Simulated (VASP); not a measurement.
Wanted: the native input for a VASP 6.6.1 run.

* Task: single point
* Functional: PBEsol
* Potentials or basis: VASP PAW PBE potentials, release 64 (Ga_d)
* Cutoff: 520 eV
* k mesh: 26 × 26 × 26
* Occupations: gaussian, width 0.15 eV
* Spin: no spin polarisation
* Dipole correction: no
* Further INCAR settings: ALGO = Fast; EDIFF = 1e-06; NBANDS = 12

The structure of Ga lies in POSCAR:

```
Ga
1.0
   -1.4821567375      1.4821567375      2.0001198453
    1.4821567375     -1.4821567375      2.0001198453
    1.4821567375      1.4821567375     -2.0001198453
Ga
1
Direct
    0.0000000000      0.0000000000      0.0000000000
```

This cell differs from its parent crystal: ratio of the length along z to the lengths across it x 0.85, volume and fractional coordinates fixed.

One way to write it, as run:

INCAR

```
ALGO = Fast
EDIFF = 1E-6
ENCUT = 520
GGA = PS
ISIF = 2
ISMEAR = 0
LASPH = T
LCHARG = F
LREAL = F
LWAVE = F
NBANDS = 12
NELM = 80
PREC = Accurate
SIGMA = 0.15
```

KPOINTS

```
k-points
0
Gamma
  26 26 26
```

Potentials or basis: VASP PAW PBE potentials, release 64 (Ga_d).

Run with:

```bash
$ cat potpaw_PBE.64/Ga_d/POTCAR > POTCAR
$ mpirun -np 1 vasp_std > vasp.out
```

It gave:

* Pressure: 0.6 GPa
* Band gap on the k mesh: zero (an odd number of electrons rules out a gap without spin polarisation)

Caveat: the PAW data sets were made with another functional, which shifts forces and pressure a little.

Run time: 76 s on 1 thread of Intel(R) Xeon(R) 6975P-C (Granite Rapids), on a shared host, peak memory 0.38 GiB.
